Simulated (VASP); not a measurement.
Input of a VASP 6.6.1 run:

The input INCAR:

```
SYSTEM = La3ScAl8
PREC = Accurate
ENCUT = 400
EDIFF = 1E-6
ISMEAR = 0
SIGMA = 0.05
LREAL = .FALSE.
LASPH = .TRUE.
NELM = 200
ALGO = Normal
ISIF = 2
LWAVE = .FALSE.
LCHARG = .FALSE.
GGA = PS
NBANDS = 46
GGA_COMPAT = .FALSE.
LMAXMIX = 6
```

The input KPOINTS:

```
Automatic mesh
0
G
  1 1 1
  0 0 0
```

File POSCAR:

```
La3ScAl8
1.0
    6.4163864220      0.0000000000      0.0000000000
    0.0000000000      6.4163864220      0.0000000000
    0.0000000000      0.0000000000      6.4163864220
Al La Sc
8 3 1
Direct
    0.0528336880      0.1710559071      1.0190401500
    0.9023363712      0.5907439545      0.5885790170
    0.4074545919      0.0655762773      0.8741236324
    0.0631313869      0.1794947889      0.6121509013
    0.7696256162      0.9264019070      0.7972527158
    0.0676304683      0.7523813147     -0.0127761744
    0.1312246253      0.4366830877      0.2942735933
    0.6558141218      0.2275002772      0.5346907428
    0.3567338644      0.9063325165      0.3482485973
    0.3699764703      0.5342133426      0.7234100729
    0.6663018262      0.4522745455      0.0914172672
    0.8511206397     -0.0726488247      0.3157858174
```

Potentials or basis: VASP PAW PBE potentials, release 64 (Al, La, Sc_sv).

Run with:

```sh
$ cat potpaw_PBE.64/Al/POTCAR potpaw_PBE.64/La/POTCAR potpaw_PBE.64/Sc_sv/POTCAR > POTCAR
$ mpirun -np 1 vasp_gam > vasp.out
```

(1) Predict the pressure.

(2) What does it give for the largest force?

## Answers

(1) 0.0 GPa.

(2) 0.040 eV/Å.

Caveat: the k points lie up to 0.98 Å⁻¹ apart, too coarse for converged energies, forces and pressures; the PAW data sets were made with another functional, which shifts forces and pressure a little.

Time and hardware: the PBEsol single point behind this (12 atoms in its input) needed 58 s of wall time on one MPI rank of Intel Xeon (Emerald Rapids). The host was shared with other jobs.
